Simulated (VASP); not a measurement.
Here is a VASP 6.6.1 calculation.

INCAR

```
PREC     = Accurate       # precision mode
ENCUT    = 520            # plane-wave cutoff, eV
EDIFF    = 1E-6           # SCF threshold, eV
ISMEAR   = -1             # smearing method
SIGMA    = 0.1            # smearing width, eV
LREAL    = F              # projectors in reciprocal space
LASPH    = T              # aspherical terms in the spheres
NELM     = 100            # most SCF steps
ALGO     = Normal         # electronic algorithm
ISIF     = 2              # what is computed and relaxed
LWAVE    = F              # write WAVECAR
LCHARG   = F              # write CHGCAR
GGA      = PS             # functional
NBANDS   = 28             # bands
```

KPOINTS

```
regular mesh
0
Gamma
  9 9 13
```

The input POSCAR:

```
Sn
1.0
    5.3101979245      0.0000000000      0.0000000000
   -2.6550989623      4.5987663018      0.0000000000
    0.0000000000      0.0000000000      3.2349435723
Sn
3
Direct
    0.0000000000      1.0000000000      0.0000000000
    0.3333333333      0.6666666667      0.5000000000
    0.6666666667      0.3333333333      0.5000000000
```

Potentials or basis: VASP PAW PBE potentials, release 64 (Sn_d).

Command:

```console
$ cat potpaw_PBE.64/Sn_d/POTCAR > POTCAR
$ mpirun -np 1 vasp_std > vasp.out
```

Problem. Predict the pressure.

Solution. 0.1 GPa.

Problem. Estimate the band gap on the k mesh.

Solution. Zero (bands 21 and 22 overlap by 4.93 eV).

Stress tensor (GPa, compression positive):
```
 0.87  0.00  0.00
 0.00  0.87  0.00
 0.00  0.00 -1.56
```

Caveat: the PAW data sets were made with another functional, which shifts forces and pressure a little; spin-orbit coupling is left out, which moves the levels of the heavy elements.

Timing: the PBEsol single point behind this (3 atoms in its input) took 75 s on one MPI rank of Intel Xeon Platinum 8488C (Sapphire Rapids). The host was shared, so the time is rough.
